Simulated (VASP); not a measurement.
Crystal: CdIn2O4.

```xyz
14
Lattice="0.0000 4.6004 4.6004 4.6004 0.0000 4.6004 4.6004 4.6004 0.0000" Properties=species:S:1:pos:R:3 pbc="T T T"
Cd    2.3002    2.3002    2.3002
Cd    0.0000    0.0000    0.0000
In    5.7505    3.4503    3.4503
In    5.7505    5.7505    5.7505
In    3.4503    5.7505    3.4503
In    3.4503    3.4503    5.7505
O     7.9299    7.9299    7.9299
O     3.5710    5.6297    5.6297
O     5.6297    5.6297    3.5710
O     5.6297    3.5710    5.6297
O     5.8712    5.8712    7.9299
O     5.8712    7.9299    5.8712
O     3.5710    3.5710    3.5710
O     7.9299    5.8712    5.8712
```

Base run:

| Quantity | Value |
| --- | --- |
| Program | VASP 6.6.1 |
| Functional | PBE |
| Potentials or basis | VASP PAW PBE potentials, release 64 (Cd, In_d, O) |
| Cutoff | 600 eV |
| k mesh | 6 × 6 × 6 |
| Occupations | fermi-dirac, width 0.02 eV |
| Spin | no spin polarisation |

Its results: band gap on the k mesh 1.06 eV (least direct gap 1.12 eV); pressure 6.0 GPa; largest force 0.159 eV/Å.

**Question.** The run is repeated on the same cell with these changes: functional from PBE to r2SCAN; cutoff from 600 eV to 660 eV; occupations from fermi-dirac, width 0.02 eV to gaussian, width 0.01 eV. What comes out?

**Answer.** Band gap on the k mesh 1.57 eV (least direct gap 1.64 eV); pressure 1.0 GPa; largest force 0.008 eV/Å.

Caveats: spin-orbit coupling is left out, which moves the levels of the heavy elements; the cell stands under pressure (at least some runs); the PAW data sets were made with another functional, which shifts forces and pressure a little (at least some runs).

A k mesh can miss the band edges.

Wall-clock times with 14 atoms in the input: PBE single point, 5.8 min on one MPI rank of Intel Xeon 6975P-C (Granite Rapids); r2SCAN single point, 18 min on one MPI rank of AMD EPYC 9R45 (Zen 5). Launch command: `mpirun -np 1 vasp_std > vasp.out`. This isn't a like-for-like benchmark. The hosts were shared, so the times are rough.
